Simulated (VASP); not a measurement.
Set up this calculation in VASP 6.6.1, as the native input.

```
Task                   : single point
Functional             : PBE
Potentials or basis    : VASP PAW PBE potentials, release 64 (Fe)
Cutoff                 : 520 eV
k mesh                 : 18 × 18 × 18
Occupations            : fermi-dirac, width 0.03 eV
Spin                   : collinear spin, ferromagnetic start
Starting moments       : [3.0] μB
Dipole correction      : no
Further INCAR settings : ALGO = Normal; EDIFF = 1e-06; NBANDS = 14
```

The structure of Fe lies in POSCAR:

```
Fe
1.0
    2.3678415350      0.0118392077      0.0000000000
    0.0118392077      2.3678415350      0.0000000000
    0.0000000000      0.0000000000      2.3678415350
Fe
1
Direct
    0.0000000000      0.0000000000      0.0000000000
```

This isn't the form of Fe at room conditions, which is bcc.

This cell differs from its parent crystal: xy shear strain of +1 %.

The input as run:

INCAR

```
  ALGO = Normal
  EDIFF = 1E-6
  ENCUT = 520
  GGA = PE
  ISIF = 2
  ISMEAR = -1
  ISPIN = 2
  LASPH = True
  LCHARG = False
  LMAXMIX = 4
  LORBIT = 11
  LREAL = False
  LWAVE = False
  MAGMOM = 3
  NBANDS = 14
  NELM = 150
  PREC = Accurate
  SIGMA = 0.03
```

KPOINTS

```
k-points
0
Gamma
  18 18 18
```

Potentials or basis: VASP PAW PBE potentials, release 64 (Fe).

Command:

```console
$ cat potpaw_PBE.64/Fe/POTCAR > POTCAR
$ mpirun -np 1 vasp_std > vasp.out
```

It gave:

```yaml
Pressure: -0.4 GPa
Net_moment: 2.37 μB per cell
Site_moments: Fe +2.36 μB
Valence_electrons_inside_the_program's_atomic_spheres: Fe 7.18
```

Caveat: the cell differs from its parent crystal (xy shear strain of +1 %).

Wall time 3.5 min on 1 thread of Intel(R) Xeon(R) Platinum 8375C CPU @ 2.90GHz (Ice Lake), on a shared host, peak memory 0.33 GiB.
